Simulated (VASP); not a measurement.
Wanted: the native input for a VASP 6.6.1 run.

| Item | Value |
| --- | --- |
| Task | single point |
| Functional | HSE06 |
| Potentials or basis | VASP PAW PBE potentials, release 64 (Mg, I) |
| Cutoff | 520 eV |
| k mesh | 4 × 4 × 4 |
| Occupations | gaussian, width 0.01 eV |
| Spin | no spin polarisation |
| Dipole correction | no |
| Grid for exact exchange (PRECFOCK) | Normal |
| Further INCAR settings | ALGO = Normal; EDIFF = 1e-06; NBANDS = 15 |
| Share of exact exchange | 0.25 |
| Screening parameter | 0.2079 1/Å |

MgI2:

```
Mg I
1.0
     0.00000    3.62127    3.62127
     3.62127    0.00000    3.62127
     3.62127    3.62127    0.00000
Mg I
1 2
Direct
  0.00000 0.00000 0.00000
  0.25000 0.25000 0.25000
  0.75000 0.75000 0.75000
```

This cell differs from its parent crystal: strain -3.6%.

One way to write it, as run:

POSCAR

```
MgI2
1.0
    0.0000000000      3.6212657914      3.6212657914
    3.6212657914      0.0000000000      3.6212657914
    3.6212657914      3.6212657914      0.0000000000
Mg I
1 2
Direct
    0.0000000000      0.0000000000      0.0000000000
    0.2500000000      0.2500000000      0.2500000000
    0.7500000000      0.7500000000      0.7500000000
```

INCAR.step1

```
SYSTEM = MgI2
  PREC = Accurate
  ENCUT = 520
  EDIFF = 1E-5
  ISMEAR = 0
  SIGMA = 0.01
  LREAL = .False.
  LASPH = .True.
  NELM = 100
  ALGO = Normal
  ISIF = 2
  LWAVE = .True.
  LCHARG = .False.
  NBANDS = 15
  GGA = PE
```

INCAR.step2

```
SYSTEM = MgI2
  PREC = Accurate
  ENCUT = 520
  EDIFF = 1E-6
  ISMEAR = 0
  SIGMA = 0.01
  LREAL = .False.
  LASPH = .True.
  NELM = 100
  ALGO = Normal
  ISIF = 2
  LWAVE = .False.
  LCHARG = .False.
  GGA = PE
  LHFCALC = .True.
  HFSCREEN = 0.2079
  PRECFOCK = Normal
  NBANDS = 15
  ISTART = 1
```

KPOINTS

```
Automatic mesh
0
Gamma
  4 4 4
  0 0 0
```

Potentials or basis: VASP PAW PBE potentials, release 64 (Mg, I).

The run is started by

```sh
$ cat potpaw_PBE.64/Mg/POTCAR potpaw_PBE.64/I/POTCAR > POTCAR
$ cp INCAR.step1 INCAR
$ mpirun -np 1 vasp_std > vasp.out
$ cp INCAR.step2 INCAR
$ mpirun -np 1 vasp_std > vasp.out
```

Results of the run:

```yaml
Pressure: 3.5 GPa
Band_gap_on_the_k_mesh: 1.47 eV
```

Caveat: the cell differs from its parent crystal (strain -3.6%); the cell stands under pressure; the structure was generated, so it needn't be the stable form of MgI2; the PAW data sets were made with another functional, which shifts forces and pressure a little; spin-orbit coupling is left out, which moves the levels of the heavy elements.

It took 14 min on 1 thread of Intel(R) Xeon(R) Platinum 8259CL CPU @ 2.50GHz (Skylake/Cascade Lake) (shared host), peak memory 0.35 GiB.
